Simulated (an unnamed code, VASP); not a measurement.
## Two plane-wave programs on Zn5S

File INCAR:

```
PREC = Accurate
ENCUT = 520
EDIFF = 1E-6
ISMEAR = 0
SIGMA = 0.1
LREAL = F
LASPH = T
NELM = 60
ALGO = Normal
ISIF = 2
LWAVE = F
LCHARG = F
GGA = PE
NBANDS = 42
```

Contents of KPOINTS:

```
regular mesh
0
Gamma
  4 4 4
```

Contents of POSCAR:

```
Zn5S
1.0
    4.0409667400      0.0000000000      0.0000000000
    0.0000000000      4.0409667400      0.0000000000
    0.0000000000      0.0000000000      6.9563727500
Zn S
5 1
Direct
    0.5000000000      0.5000000000      0.7567736800
    0.5000000000      0.5000000000      0.2432263200
    0.0000000000      0.5000000000      0.5000000000
    0.5000000000      0.0000000000      0.5000000000
    0.5000000000      0.5000000000      0.0000000000
    0.5000000000      0.5000000000      0.5000000000
```

Input for the unnamed code:

```yaml
crystal:
  lattice:
    - [4.04096674, 0.0, 0.0]
    - [0.0, 4.04096674, 0.0]
    - [0.0, 0.0, 6.95637275]
  atoms:
    - { symbol: Zn, position: [0.5, 0.5, 0.75677368] }
    - { symbol: Zn, position: [0.5, 0.5, 0.24322632] }
    - { symbol: Zn, position: [0.0, 0.5, 0.5] }
    - { symbol: Zn, position: [0.5, 0.0, 0.5] }
    - { symbol: Zn, position: [0.5, 0.5, 0.0] }
    - { symbol: S, position: [0.5, 0.5, 0.5] }
basis:
  ecutwfc: 420
kpoints:
  mp_grid: { grid: [4, 4, 4] }
hamiltonian:
  xc: pbe
scf:
  occupations: { method: gaussian, width: 0.1 }
  lower_state_search: "off"
output:
  forces: true
  stress: true
  eigenvalues: true
```

Alike in both runs: task single point; functional PBE; k mesh 4 × 4 × 4; occupations gaussian, width 0.1 eV; no spin polarisation.

|  | VASP | unnamed code |
| --- | --- | --- |
| version | VASP 6.6.1 | unnamed code |
| potentials or method | VASP PAW PBE potentials, release 64 (Zn, S) | scalar-relativistic, plane waves, PAW |
| plane-wave cutoff (eV) | 520 | 420 |
| valence electrons in the cell | 66 | 66 |

The unnamed code gave:

| Item | Value |
| --- | --- |
| gap on the k mesh at the Fermi level (eV) | none |
| rms of the force components (eV/Å) | 2.461 |

Q: Which values does VASP return?

A: gap on the k mesh at the Fermi level (eV): none; rms of the force components (eV/Å): 2.471.

Atom by atom the forces differ by 0.009 eV/Å (rms over components). A gap of «none» marks a metal or a gap that the smearing closes.

The k mesh is coarse, so the values compare programs but aren't converged.

How long it took:

- unnamed code: 14 s of wall time on 1 thread of an AMD EPYC (Zen 3), started by `dft run input.yaml --threads 1 --pin off --max-ram 2560MiB --backend cpu --events-out ev --progress --plain --runs-dir out`.

Each run was timed once on a host shared with other jobs, which can slow it. A time includes anything else that the run computed. The unnamed code was a development build.
